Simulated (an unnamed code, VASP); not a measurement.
# One calculation of Ti, two programs

```
Ti
1.0
     4.57910    0.00000    0.00000
    -2.28955    3.96562    0.00000
     0.00000    0.00000    2.83176
Ti
3
Direct
  0.95065 0.00000 0.00000
  0.35801 0.66667 0.42372
  0.69134 0.33333 0.57628
```

Change from the starting cell: mode 4 frozen in at -0.216 Å and mode 5 at -0.226 Å (largest displacements).

Alike in both runs: task single point; functional PBE; k mesh 12 × 12 × 14; occupations gaussian, width 0.15 eV; no spin polarisation.

|  | VASP | unnamed code |
| --- | --- | --- |
| version | VASP 6.6.1 | unnamed code |
| potentials or method | VASP PAW PBE potentials, release 64 (Ti_sv) | scalar-relativistic, plane waves, PAW |
| plane-wave cutoff (eV) | 500 | 520 |
| valence electrons in the cell | 36 | 36 |

```tsv
	VASP	unnamed code	unnamed code less VASP
gap on the k mesh at the Fermi level (eV)	none	none	-
pressure (GPa)	2.8	3.1	+0.27
traceless stress, the component that is largest in VASP (GPa)	1.06	1.05	-0.014
rms of the force components (eV/Å)	0.631	0.634	+0.0033
```

Atom by atom the forces differ by 0.003 eV/Å (rms over components). A gap of «none» marks a metal or a gap that the smearing closes. With one functional, cell and mesh, what is left measures potentials, basis and numerics.

Time and hardware:

|  | VASP | unnamed code |
| --- | --- | --- |
| wall time | not given | 77 s |
| run on | 1 core | 2 threads |
| processor | Intel Xeon Platinum 8488C (Sapphire Rapids) | Arm Neoverse N1 |
| launch command | `mpirun -np 1 vasp_std > vasp.out` | `dft run input.yaml --threads 2 --pin off --max-ram 4096MiB --backend cpu --events-out ev --progress --plain --runs-dir out` |

Each run was timed once on a host shared with other jobs, which can slow it. A run may also have computed things that aren't shown. The unnamed code was a development build.
